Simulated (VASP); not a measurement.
TeS, 2 atoms in the cell. The cell holds a sublattice, 2 atoms: a = 4.474 Å, b = 4.474 Å, c = 6.351 Å, α = 90.00°, β = 90.00°, γ = 90.00°. 

| Quantity | Value |
| --- | --- |
| Program | VASP 6.6.1 |
| Task | single point |
| Functional | PBEsol |
| Potentials or basis | VASP PAW PBE potentials, release 64 (Te, S) |
| Cutoff | 400 eV |
| k mesh | 6 × 6 × 6 |
| Occupations | gaussian, width 0.1 eV |
| Spin | collinear spin |
| Starting moments | [1.0, 1.0] μB |
| Dipole correction | no |
| Further INCAR settings | ALGO = Normal; EDIFF = 1e-06; NBANDS = 17 |

Potentials or basis: VASP PAW PBE potentials, release 64 (Te, S).

The run is started by

```bash
$ cat potpaw_PBE.64/Te/POTCAR potpaw_PBE.64/S/POTCAR > POTCAR
$ mpirun -np 1 vasp_std > vasp.out
```

Hardware: 1 thread of Intel Xeon 8481C (shared host).

**Question.** Estimate the wall time of this run.

**Answer.** Wall time 3.9 min on 1 thread of Intel Xeon 8481C, with other jobs on the host, peak memory 0.26 GiB. Counts: scf iterations 27, k points 40.
